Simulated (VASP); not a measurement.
Here is a VASP 6.6.1 calculation.

Contents of POSCAR:

```
WC
1.0
    0.0000000000      2.1555126834      2.1555126834
    2.1555126834      0.0000000000      2.1555126834
    2.1555126834      2.1555126834      0.0000000000
W C
1 1
Direct
    0.0000000000      0.0000000000      0.0000000000
    0.5000000000      0.5000000000      0.5000000000
```

File INCAR.step1:

```
SYSTEM = WC
PREC = Accurate ; ENCUT = 1430
ISMEAR = -1 ; SIGMA = 0.1
LREAL = .FALSE. ; LASPH = .TRUE.
NELM = 120 ; NBANDS = 16
GGA = PE ; ALGO = Normal
EDIFF = 1E-5 ; LWAVE = .TRUE.
LCHARG = .FALSE. ; GGA_COMPAT = .FALSE.
```

File INCAR.step2:

```
SYSTEM = WC
PREC = Accurate ; ENCUT = 1430
EDIFF = 1E-6 ; ISMEAR = -1
SIGMA = 0.1 ; LREAL = .FALSE.
LASPH = .TRUE. ; NELM = 120
ALGO = Normal ; ISIF = 2
LWAVE = .FALSE. ; LCHARG = .TRUE.
METAGGA = R2SCAN ; LMIXTAU = .TRUE.
LELF = .TRUE. ; LVHAR = .TRUE.
NBANDS = 16 ; ISTART = 1
GGA_COMPAT = .FALSE.
```

The input KPOINTS:

```
regular mesh
0
G
  11 11 11
  0 0 0
```

Potentials or basis: VASP PAW PBE potentials, release 64 (W_sv, C_h).

The run is started by

```sh
$ cat potpaw_PBE.64/W_sv/POTCAR potpaw_PBE.64/C_h/POTCAR > POTCAR
$ cp INCAR.step1 INCAR
$ mpirun -np 1 vasp_std > vasp.out
$ cp INCAR.step2 INCAR
$ mpirun -np 1 vasp_std > vasp.out
```

**Question.** What does it give for the pressure?

**Answer.** 17.5 GPa.

**Question.** What does it give for the band gap on the k mesh?

**Answer.** Zero (bands 9 and 10 overlap by 3.47 eV).

Caveat: the cell stands under pressure; the PAW data sets were made with another functional, which shifts forces and pressure a little; spin-orbit coupling is left out, which moves the levels of the heavy elements.

Time and hardware: the r2SCAN single point behind this (2 atoms in its input) took 2.4 min on one MPI rank of AMD EPYC 9R45 (Zen 5). The host was shared with other jobs, which can slow a run.
